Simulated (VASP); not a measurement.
Write the native input for VASP 6.6.1 that does the following.

* Task: single point
* Functional: PBE
* Potentials or basis: VASP PAW PBE potentials, release 64 (Si)
* Cutoff: 400 eV
* k mesh: 1 × 1 × 1, shifted
* Occupations: fermi-dirac, width 0.1568 eV
* Spin: no spin polarisation
* Dipole correction: no
* Further INCAR settings: LREAL = Auto; ALGO = Normal; EDIFF = 1e-06; NBANDS = 56; ISYM = -1

The structure of Si lies in POSCAR:

```
Si
1.0
    7.2812860000      0.0138440000     -0.2431290000
    0.0138440000      7.4715990000     -0.0584000000
   -0.2431290000     -0.0584000000      7.1523540000
Si
20
Direct
    0.2079518622      0.1806824225      0.4349228215
    0.4463868504      0.7152369943     -0.1212193316
    0.8926396216      0.9442010727      0.1704194061
   -0.2353087863      0.2584732390      0.1689174567
    0.5153273720      0.8840409147      0.1487055895
   -0.0191183712      0.9272735235      0.5084290491
    0.2728257229      1.0035070307      0.7456357244
   -0.0135998374      0.6345750103      0.6752865792
   -0.2499656628      0.2780373109      0.8036090604
    0.6758930656      1.0732394330      0.6056975631
    0.4996610753      0.6267509553      0.2996595741
    0.8972011047      0.3422137939      0.5078269187
    0.4672507414      1.1750558671      1.0024462531
    0.1847807334      0.3877008552      1.1749388082
    0.8425168885      0.5715429883      0.1740551990
    0.6565869150      0.6090108957      0.6020888446
    0.8162300148      0.7253465028     -0.1108716902
    0.5224210077      0.3216736734      0.4732550206
    0.2288458283     -0.0089126360      0.1413099183
    1.0362928726      0.1945884525     -0.0406793602
```

The input as run:

INCAR

```
SYSTEM = Si
ALGO = Normal
EDIFF = 1E-6
ENCUT = 400
GGA = PE
GGA_COMPAT = .FALSE.
ISIF = 2
ISMEAR = -1
ISYM = -1
LASPH = .TRUE.
LCHARG = .FALSE.
LREAL = Auto
LWAVE = .FALSE.
NBANDS = 56
NELM = 120
PREC = Accurate
SIGMA = 0.1568
```

KPOINTS

```
explicit points
1
Reciprocal
  0.25000000   0.25000000   0.25000000 1
```

Potentials or basis: VASP PAW PBE potentials, release 64 (Si).

The run is started by

```sh
$ cat potpaw_PBE.64/Si/POTCAR > POTCAR
$ mpirun -np 1 vasp_std > vasp.out
```

It gave:

```
Pressure      : 0.5 GPa
Largest force : 3.537 eV/Å
```

Caveat: the atoms stand as in a frame of molecular dynamics.

It took 57 s on 1 thread of Intel Xeon 8259CL, with other jobs on the host, peak memory 0.27 GiB.
